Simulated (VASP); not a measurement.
The system is SiGe.

```
Si Ge
1.0
     3.92528    0.00000    0.00000
     0.00000    3.93059    0.00000
     0.00000    0.00000    5.53686
Si Ge
2 2
Direct
  0.75000 0.00000 0.87999
  0.25000 0.00000 0.12001
  0.25000 0.50000 0.36938
  0.75000 0.50000 0.63062
```

Program: VASP 6.6.1. Alike in all runs: task single point; potentials or basis VASP PAW PBE potentials, release 64 (Si, Ge_d); no spin polarisation; cell as given; smearing gaussian 0.01 eV.

Order these runs on this cell by their pressure, lowest first.
A. level PBE; k mesh 2 × 2 × 2; cutoff (eV) 500
B. level PBE; k mesh 4 × 4 × 4; cutoff (eV) 500
C. level r2SCAN; k mesh 4 × 4 × 2; cutoff (eV) 550

C (0.1 GPa), B (2.2 GPa), A (4.3 GPa).

Caveats: some runs use coarse meshes; the PAW data sets were made with another functional, which shifts forces and pressure a little (at least some runs).

Wall times with 4 atoms in the input: PBE single point (2 runs), 16 to 47 s each; r2SCAN single point, 3.7 min. They ran on one MPI rank of AMD EPYC (Zen 3) or Intel Xeon 8481C. The times give a sense of scale, and aren't a controlled comparison. The hosts were shared with other jobs.
